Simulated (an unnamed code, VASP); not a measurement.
## ZnS in VASP and in the unnamed code

```xyz
12
Lattice="3.8195 0.0000 0.0000 -1.9097 3.3078 0.0000 0.0000 0.0000 18.2430" Properties=species:S:1:pos:R:3 pbc="T T T"
Zn    0.0000    0.0000    0.0005
Zn    0.0000    0.0000    9.1220
Zn    0.0000    2.2052    3.3164
Zn    1.9097    1.1026   12.4379
Zn    1.9097    1.1026    6.0800
Zn    0.0000    2.2052   15.2015
S     0.0000    0.0000    2.2824
S     0.0000    0.0000   11.4040
S     0.0000    2.2052    5.3203
S     1.9097    1.1026   14.4419
S     1.9097    1.1026    8.3576
S     0.0000    2.2052   17.4791
```

Alike in both runs: task single point; functional PBEsol; k mesh 9 × 9 × 2; occupations gaussian, width 0.05 eV; no spin polarisation.

|  | VASP | unnamed code |
| --- | --- | --- |
| version | VASP 6.6.1 | unnamed code |
| potentials or method | VASP PAW PBE potentials, release 64 (Zn, S) | scalar-relativistic, plane waves, PAW |
| plane-wave cutoff (eV) | 520 | 520 |
| valence electrons in the cell | 108 | 108 |

|  | VASP | unnamed code | unnamed code less VASP |
| --- | --- | --- | --- |
| gap on the k mesh at the Fermi level (eV) | 1.81 | 1.82 | +0.002 |
| least direct gap on the mesh (eV) | 1.81 | 1.82 | +0.002 |
| pressure (GPa) | 2.2 | 2.0 | -0.19 |
| traceless stress, the component that is largest in VASP (GPa) | 8.43 | 8.38 | -0.047 |
| rms of the force components (eV/Å) | 1.391 | 1.380 | -0.0108 |

VASP's potentials were made for PBE, not for PBEsol. Atom by atom the forces differ by 0.011 eV/Å (rms over components).

How long it took:

|  | VASP | unnamed code |
| --- | --- | --- |
| wall time | not given | 14 s |
| run on | 1 core | 4 threads |
| processor | Intel Xeon Platinum 8488C (Sapphire Rapids) | Arm Neoverse V1 |
| launch command | `mpirun -np 1 vasp_std > vasp.out` | `dft run input.yaml --threads 4 --pin off --max-ram 8192MiB --backend cpu --events-out ev --progress --plain --runs-dir out` |

Each run was timed once on a shared host, so it is rough. A time includes anything else that the run computed. The unnamed code was a development build. These times show the scale of the cost.
